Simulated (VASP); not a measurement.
A run of VASP 6.6.1 is set up as follows.

INCAR

```
SYSTEM = Si3N
  PREC = Accurate
  ENCUT = 600
  EDIFF = 1E-6
  ISMEAR = 0
  SIGMA = 0.1
  LREAL = .FALSE.
  LASPH = .TRUE.
  NELM = 120
  ALGO = Normal
  ISIF = 2
  LWAVE = .FALSE.
  LCHARG = .TRUE.
  GGA = PE
  LELF = .TRUE.
  LVHAR = .TRUE.
  NBANDS = 16
  GGA_COMPAT = .FALSE.
```

KPOINTS

```
regular mesh
0
G
  6 6 6
  0 0 0
```

POSCAR

```
Si3N
1.0
    3.6975029066      0.0000000000      0.0000000000
    0.0000000000      3.6975029066      0.0000000000
    0.0000000000      0.0000000000      3.6975029066
Si N
3 1
Direct
    0.0000000000      0.5000000000      0.5000000000
    0.5000000000      0.0000000000      0.5000000000
    0.5000000000      0.5000000000      0.0000000000
    0.0000000000      0.0000000000      0.0000000000
```

Potentials or basis: VASP PAW PBE potentials, release 64 (Si, N).

Launch:

```console
$ cat potpaw_PBE.64/Si/POTCAR potpaw_PBE.64/N/POTCAR > POTCAR
$ mpirun -np 1 vasp_std > vasp.out
```

**Question.** Estimate the band gap on the k mesh.

**Answer.** Zero (an odd number of electrons rules out a gap without spin polarisation).

**Question.** Estimate the pressure.

**Answer.** -0.2 GPa.

Caveat: an odd number of electrons without spin polarisation forces a metal; a magnetic or distorted state may lie lower.

Cost: the PBE single point behind this (4 atoms in its input) took 19 s of wall time on one MPI rank of Intel Xeon 8481C. The host was shared with other jobs, which can slow a run.
